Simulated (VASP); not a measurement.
# SrSiH6 (R-3m) in VASP: further runs

The runs below take SrSiH6 through single point, with PBEsol, r2SCAN+rVV10.

Everything below comes from runs of VASP 6.6.1. Logs are shortened: lines on timing, memory, paths and dates and some standing lists are left out, and cuts for length are marked.

**1. The cell of the first run**

It takes space group R-3m (No. 166, trigonal). Conventional cell: a = 4.550 Å, b = 4.550 Å, c = 12.366 Å, α = 90.00°, β = 90.00°, γ = 120.00°. Sr (site symmetry -3m) has 18 H at 2.54 to 3.26 Å and 6 Si at 3.34 Å within 3.4 Å. Si (site symmetry -3m) has 6 H at 1.60 Å within 2.1 Å. H (site symmetry m) has 1 Si at 1.60 Å within 2.1 Å.

**2. Single point, PBEsol**

File INCAR:

```
PREC     = Accurate       # precision mode
ENCUT    = 520            # plane-wave cutoff, eV
EDIFF    = 1E-6           # SCF threshold, eV
ISMEAR   = -1             # smearing method
SIGMA    = 0.03           # smearing width, eV
LREAL    = F              # projectors in reciprocal space
LASPH    = T              # aspherical terms in the spheres
NELM     = 80             # most SCF steps
ALGO     = Normal         # electronic algorithm
ISIF     = 2              # what is computed and relaxed
LWAVE    = F              # write WAVECAR
LCHARG   = T              # write CHGCAR
GGA      = PS             # functional
LELF     = T              # ELF
LVHAR    = T            
NBANDS   = 20             # bands
```

File KPOINTS:

```
Automatic mesh
0
Gamma
  6 6 6
```

File POSCAR:

```
SrSiH6
1.0
    2.2750516368      1.3135016749      4.1219306671
   -2.2750516368      1.3135016749      4.1219306671
    0.0000000000     -2.6270033499      4.1219306671
Sr Si H
1 1 6
Direct
    0.5000000000      0.5000000000      0.5000000000
    0.0000000000      0.0000000000      0.0000000000
    0.5926927516      1.0918292278      0.0918049645
    1.0918292278      0.0918049645      0.5926927516
    0.9081950355      0.4073072484     -0.0918292278
   -0.0918292278      0.9081950355      0.4073072484
    0.4073072484     -0.0918292278      0.9081950355
    0.0918049645      0.5926927516      1.0918292278
```

Potentials or basis: VASP PAW PBE potentials, release 64 (Sr_sv, Si, H).

Run with:

```
cat potpaw_PBE.64/Sr_sv/POTCAR potpaw_PBE.64/Si/POTCAR potpaw_PBE.64/H/POTCAR > POTCAR
mpirun -np 1 vasp_std > vasp.out
```

OUTCAR:

```text
PREC = Accurate
   ENCUT = 520
   EDIFF = 1E-6
   ISMEAR = -1
   LREAL = F
   LASPH = T
   NELM = 80
   ISIF = 2
   GGA = PS

 ion  position               nearest neighbor table
   1  0.500  0.500  0.500-   4 2.54   6 2.54   8 2.54   5 2.54   3 2.54   7 2.54   4 2.54   6 2.54
                             3 2.54   7 2.54   5 2.54   8 2.54   2 3.34   2 3.34   2 3.34   2 3.34
   2  0.000  0.000  0.000-   3 1.60   5 1.60   7 1.60   8 1.60   4 1.60   6 1.60   1 3.34   1 3.34
                             1 3.34   1 3.34   1 3.34   1 3.34
   3  0.593  0.092  0.092-   2 1.60   1 2.54   1 2.54
   4  0.092  0.092  0.593-   2 1.60   1 2.54   1 2.54
   5  0.908  0.407  0.908-   2 1.60   1 2.54   1 2.54
   6  0.908  0.908  0.407-   2 1.60   1 2.54   1 2.54
   7  0.407  0.908  0.908-   2 1.60   1 2.54   1 2.54
   8  0.092  0.593  0.092-   2 1.60   1 2.54   1 2.54

  LATTYP: Found a trigonal (rhomboedric) cell.
 ALAT       =     4.8878890152
 COS(alpha) =     0.5667188057

  Lattice vectors:

 A1 = (   2.2750516368,   1.3135016749,   4.1219306671)
 A2 = (  -2.2750516368,   1.3135016749,   4.1219306671)
 A3 = (   0.0000000000,  -2.6270033499,   4.1219306671)

Analysis of symmetry for initial positions (statically):
=====================================================================
 Subroutine PRICEL returns:
 Original cell was already a primitive cell.

 Routine SETGRP: Setting up the symmetry group for a
 trigonal (rhombohedral) supercell.

 Subroutine GETGRP returns: Found  6 space group operations
 (whereof  6 operations were pure point group operations)
 out of a pool of 12 trial point group operations.

The static configuration has the point symmetry S_6 .

Analysis of symmetry for dynamics (positions and initial velocities):
=====================================================================
 Subroutine PRICEL returns:
 Original cell was already a primitive cell.

 Routine SETGRP: Setting up the symmetry group for a
 trigonal (rhombohedral) supercell.

 Subroutine GETGRP returns: Found  6 space group operations
 (whereof  6 operations were pure point group operations)
 out of a pool of 12 trial point group operations.

The dynamic configuration has the point symmetry S_6 .

 Subroutine INISYM returns: Found  6 space group operations
 (whereof  6 operations are pure point group operations),
 and found     1 'primitive' translations

----------------------------------------------------------------------------------------

                                     Primitive cell

  volume of cell :      73.9050

  direct lattice vectors                    reciprocal lattice vectors
     2.275051637  1.313501675  4.121930667     0.219775231  0.126887289  0.080868253
    -2.275051637  1.313501675  4.121930667    -0.219775231  0.126887289  0.080868253
     0.000000000 -2.627003350  4.121930667     0.000000000 -0.253774578  0.080868253

  length of vectors
     4.887889015  4.887889015  4.887889015     0.266347913  0.266347913  0.266347913

  position of ions in fractional coordinates (direct lattice)
     0.500000000  0.500000000  0.500000000
     0.000000000  0.000000000  0.000000000
     0.592692752  0.091829228  0.091804964
     0.091829228  0.091804964  0.592692752
     0.908195036  0.407307248  0.908170772
     0.908170772  0.908195036  0.407307248
     0.407307248  0.908170772  0.908195036
     0.091804964  0.592692752  0.091829228

  ion indices of the primitive-cell ions
   primitive index   ion index
                 1           1
                 2           2
                 3           3
                 4           4
                 5           5
                 6           6
                 7           7
                 8           8

----------------------------------------------------------------------------------------

 KPOINTS: Automatic mesh

Automatic generation of k-mesh.
 Grid dimensions read from file:
 generate k-points for:    6    6    6

 Generating k-lattice:

  Cartesian coordinates                     Fractional coordinates (reciprocal lattice)
     0.036629205  0.021147882  0.013478042     0.166666667  0.000000000  0.000000000
    -0.036629205  0.021147882  0.013478042     0.000000000  0.166666667  0.000000000
     0.000000000 -0.042295763  0.013478042     0.000000000  0.000000000  0.166666667

  Length of vectors
     0.044391319  0.044391319  0.044391319

  Shift w.r.t. Gamma in fractional coordinates (k-lattice)
     0.000000000  0.000000000  0.000000000

 Subroutine IBZKPT returns following result:
 ===========================================

 Found     40 irreducible k-points:

 Following reciprocal coordinates:
            Coordinates               Weight
  0.000000  0.000000  0.000000      1.000000
  0.166667  0.000000  0.000000      6.000000
  0.333333 -0.000000  0.000000      6.000000
  0.500000 -0.000000 -0.000000      3.000000
  0.166667  0.166667  0.000000      6.000000
  0.333333  0.166667  0.000000      6.000000
[... 16 lines left out ...]
  0.333333  0.333333  0.166667      6.000000
  0.500000  0.333333  0.166667      6.000000
 [... further k-points ...]
   k-points           NKPTS =     40   k-points in BZ     NKDIM =     40   number of bands    NBANDS=     20
   number of dos      NEDOS =    301   number of ions     NIONS =      8
   total plane-waves  NPLWV =  46656
   dimension x,y,z NGX =    36 NGY =   36 NGZ =   36
   dimension x,y,z NGXF=    72 NGYF=   72 NGZF=   72
   ions per type =               1   1   6
   NGX,Y,Z   is equivalent  to a cutoff of  12.24, 12.24, 12.24 a.u.
   NGXF,Y,Z  is equivalent  to a cutoff of  24.49, 24.49, 24.49 a.u.
 SYSTEM =  unknown system
   PREC   = accura    normal or accurate (medium, high low for compatibility)
   ISTART =      0    job   : 0-new  1-cont  2-samecut
   ICHARG =      2    charge: 1-file 2-atom 10-const
   ISPIN  =      1    spin polarized calculation?
   LNONCOLLINEAR =      F non collinear calculations
   LSORBIT =      F    spin-orbit coupling
   LASPH  =      T    aspherical Exc in radial PAW
   ENCUT  =  520.0 eV  38.22 Ry    6.18 a.u.   9.09  9.09  9.09*2*pi/ulx,y,z
   NELM   =     80;   NELMIN=  2; NELMDL= -5     # of ELM steps
   EDIFF  = 0.1E-05   stopping-criterion for ELM
   LREAL  =      F    real-space projection
   EDIFFG = 0.1E-04   stopping-criterion for IOM
   NSW    =      0    number of steps for IOM
   IBRION =     -1    ionic relax: 0-MD 1-quasi-New 2-CG
   NFREE  =      0    steps in history (QN), initial steepest desc. (CG)
   ISIF   =      2    stress and relaxation
   ISYM   =      2    0-nonsym 1-usesym 2-fastsym
   POTIM  = 0.5000    time-step for ionic-motion
   TEBEG  =    0.0;   TEEND  =   0.0 temperature during run
   PSTRESS=    0.0 pullay stress
   NELECT =      20.0000    total number of electrons
   NUPDOWN=      -1.0000    fix difference up-down
   EMIN   =  10.00;   EMAX   =-10.00  energy-range for DOS
   EFERMI =   0.00;   METHOD = LEGACY
   ISMEAR =    -1;   SIGMA  =   0.03  broadening in eV -4-tet -1-fermi 0-gaus
   EFERMI_NEDOS =   21; number of points for ismear=-14 and -15
   IALGO  =     38    algorithm
   IMIX   =      4    mixing-type and parameters
     AMIX     =   0.40;   BMIX     =  1.00
     AMIX_MAG =   1.60;   BMIX_MAG =  1.00
  volume/ion in A,a.u.               =       9.24        62.34
  Fermi-wavevector in a.u.,A,eV,Ry     =   1.058913  2.001055 15.256164  1.121296
  Thomas-Fermi vector in A             =   2.194239
   LORBIT       =      0    0 simple, 1 ext, 2 COOP (PROOUT), +10 PAW based schemes
   GGA     = PS    functional components
   LHFCALC =     F    Hartree Fock is set to
   AEXX    =    0.0000 exact exchange contribution
   IVDW    =     0    specifies the selected vdW correction
   LEPSILON=     F    determine dielectric tensor
   LRPA    =     F    only Hartree local field effects (RPA)
 non-spin polarized calculation
  energy-cutoff  :      520.00
  volume of cell :       73.91
 maximum number of plane-waves:      2016
   NGX = 19   NGY = 19   NGZ = 19

 number of electron      20.0000000 magnetization

 Free energy of the ion-electron system (eV)
  ---------------------------------------------------
  ext. energy  EPLUGINS =         0.00000000
  ---------------------------------------------------
  free energy    TOTEN  =       -28.91808028 eV

  energy without entropy =      -28.91808028  energy(sigma->0) =      -28.91808028

 E-fermi :   2.9877     XC(G=0):  -9.3871

 val. band max:        2.4842464712   @ k =   0.5000   0.5000   0.1667
 cond. band min:       3.4256532225   @ k =   0.0000   0.0000   0.0000
 fundamental gap:      0.9414067513
 Fermi energy:         2.9877412110

 k-point     1 :       0.0000    0.0000    0.0000
  band No.  band energies     occupation
      1     -32.3769      2.00000
      2     -14.4995      2.00000
      3     -14.3619      2.00000
      4     -14.3619      2.00000
      5      -8.1792      2.00000
      6      -1.7135      2.00000
[... 12 lines left out ...]
     19      11.1802      0.00000
     20      12.6984      0.00000

 k-point     2 :       0.1667    0.0000    0.0000
  band No.  band energies     occupation
      1     -32.3751      2.00000
      2     -14.5006      2.00000
      3     -14.4137      2.00000
      4     -14.3704      2.00000
      5      -7.9286      2.00000
      6      -1.9227      2.00000
[... 12 lines left out ...]
     19      11.6670      0.00000
     20      11.9999      0.00000
[... 465 lines left out ...]
      3     -14.4030      2.00000
      4     -14.3812      2.00000
      5      -7.5272      2.00000
      6      -3.1679      2.00000
[... 12 lines left out ...]
     19      10.4569      0.00000
     20      12.4319      0.00000

 k-point    24 :       0.5000    0.3333    0.1667
  band No.  band energies     occupation
      1     -32.3711      2.00000
      2     -14.5599      2.00000
      3     -14.4612      2.00000
      4     -14.4017      2.00000
      5      -7.2017      2.00000
      6      -3.2786      2.00000
[... 12 lines left out ...]
     19      10.8779      0.00000
     20      11.2643      0.00000

 [... further k-points ...]

------------------------ aborting loop because EDIFF is reached ----------------------------------------

  FORCE on cell =-STRESS in cart. coord.  units (eV):
  Direction    XX          YY          ZZ          XY          YZ          ZX
  --------------------------------------------------------------------------------------
  -------------------------------------------------------------------------------------
  Total        0.0158206      0.0158206      0.0041871      0.0000000     -0.0000000      0.0000000
  in kB        0.3429737      0.3429737      0.0907707      0.0000000     -0.0000000      0.0000000
  external PRESSURE =       0.2589060 kB  Pullay stress =       0.0000000 kB

 VOLUME and BASIS-vectors are now :
 -----------------------------------------------------------------------------
  energy-cutoff  :      520.00
  volume of cell :       73.91
      direct lattice vectors                 reciprocal lattice vectors
     2.275051637  1.313501675  4.121930667     0.219775231  0.126887289  0.080868253
    -2.275051637  1.313501675  4.121930667    -0.219775231  0.126887289  0.080868253
     0.000000000 -2.627003350  4.121930667     0.000000000 -0.253774578  0.080868253

 POSITION                                       TOTAL-FORCE (eV/Angst)
 -----------------------------------------------------------------------------------
      0.00000     -0.00000      6.18290        -0.000000      0.000000      0.000000
      0.00000      0.00000      0.00000        -0.000000      0.000000      0.000000
      1.13949      0.65795      3.19997         0.001809      0.001017      0.006112
      0.00006     -1.31580      3.19997        -0.000024     -0.002075      0.006112
      1.13955     -0.65785      9.16583         0.001786     -0.001058     -0.006112
     -0.00006      1.31580      9.16583         0.000024      0.002075     -0.006112
     -1.13949     -0.65795      9.16583        -0.001809     -0.001017     -0.006112
     -1.13955      0.65785      3.19997        -0.001786      0.001058      0.006112
 -----------------------------------------------------------------------------------
    total drift:                               -0.000000     -0.000000      0.000000

  FREE ENERGIE OF THE ION-ELECTRON SYSTEM (eV)
  ---------------------------------------------------
  free  energy   TOTEN  =       -28.9180802836 eV

  energy  without entropy=      -28.9180802793  energy(sigma->0) =      -28.91808028
```

It took 30 s on 1 thread of Intel Xeon 6975P-C (Granite Rapids), shared host; peak memory 0.24 GiB.

What came out:

```yaml
Free_energy: -28.9181 eV
Pressure: 0.0 GPa
Largest_force: 0.006 eV/Å
Band_gap_on_the_k_mesh: 0.94 eV (least direct gap 2.38 eV)
```

Forces on the atoms (eV/Å):
```
Sr   0.000  0.000  0.000
Si   0.000  0.000  0.000
H    0.002  0.001  0.006
H    0.000 -0.002  0.006
H    0.002 -0.001 -0.006
H    0.000  0.002 -0.006
H   -0.002 -0.001 -0.006
H   -0.002  0.001  0.006
```

Caveat: the PAW data sets were made with another functional, which shifts forces and pressure a little. A k mesh can miss the band edges.

(Part 1 of 2 ends here.)
